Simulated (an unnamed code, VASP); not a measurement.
# Two plane-wave programs on K

POSCAR

```
K
1.0
    4.5664677553      0.0000000000      0.0000000000
   -2.2832338776      3.9546770816      0.0000000000
    0.0000000000      0.0000000000      7.4573276870
K
2
Direct
    0.3333333333      0.6666666667      0.2500000000
    0.6666666667      0.3333333333      0.7500000000
```

INCAR.step1

```
PREC = Accurate ; ENCUT = 520
ISMEAR = -1 ; SIGMA = 0.1
LREAL = F ; LASPH = T
NELM = 80 ; NBANDS = 16
GGA = PE ; ALGO = Normal
EDIFF = 1E-4 ; LWAVE = T
LCHARG = F
```

The input INCAR.step2:

```
PREC = Accurate ; ENCUT = 520
EDIFF = 1E-7 ; ISMEAR = -1
SIGMA = 0.1 ; LREAL = F
LASPH = T ; NELM = 80
ALGO = Normal ; ISIF = 2
LWAVE = F ; LCHARG = F
METAGGA = R2SCAN ; LMIXTAU = T
NBANDS = 16 ; ISTART = 1
```

KPOINTS

```
Automatic mesh
0
Gamma
  9 9 5
```

Input for the unnamed code:

```yaml
crystal:
  lattice:
    - [4.5664677553, 0.0, 0.0]
    - [-2.2832338776, 3.9546770816, 0.0]
    - [0.0, 0.0, 7.457327687]
  atoms:
    - { symbol: K, position: [0.3333333333, 0.6666666667, 0.25] }
    - { symbol: K, position: [0.6666666667, 0.3333333333, 0.75] }
hamiltonian:
  xc: r2scan
  pseudopotentials:
    kind: paw
    paw:
      K: "pseudopotentials/K.paw"
basis:
  ecutwfc: 500
  fft_grid_basis: typed
kpoints:
  mp_grid: { grid: [9, 9, 5], shift: [0, 0, 0] }
magnetization:
  spin_polarized: false
scf:
  occupations: { method: fermi_dirac, width: 0.1 }
  lower_state_search: "off"
output:
  stress: true
```

Alike in both runs: task single point; functional r2SCAN; k mesh 9 × 9 × 5; occupations fermi-dirac, width 0.1 eV; no spin polarisation.

|  | VASP | unnamed code |
| --- | --- | --- |
| version | VASP 6.6.1 | unnamed code |
| potentials or method | VASP PAW PBE potentials, release 64 (K_sv) | plane waves (500 eV) with PAW, scalar-relativistic |
| plane-wave cutoff (eV) | 520 | 500 |
| valence electrons in the cell | 18 | 18 |

|  | VASP | unnamed code | unnamed code less VASP |
| --- | --- | --- | --- |
| pressure (GPa) | 0.6 | 0.6 | +0.02 |
| traceless stress, the component that is largest in VASP (GPa) | 0.06 | 0.06 | -0.001 |

VASP's potentials were made for PBE, not for r2SCAN. The functional is the same, so the differences come from potentials, cutoffs and numerics.

Run times:

- unnamed code: 14 s of wall time on 1 thread of an Intel Xeon Platinum 8259CL (Skylake/Cascade Lake), started by `dft run input.yaml --threads 1 --pin off --max-ram 3584MiB --backend cpu --events-out ev --progress --plain --runs-dir out`.

Each run was timed once on a shared host, so it is rough. A time includes anything else that the run computed. The unnamed code was a development build. These times show the scale of the cost.
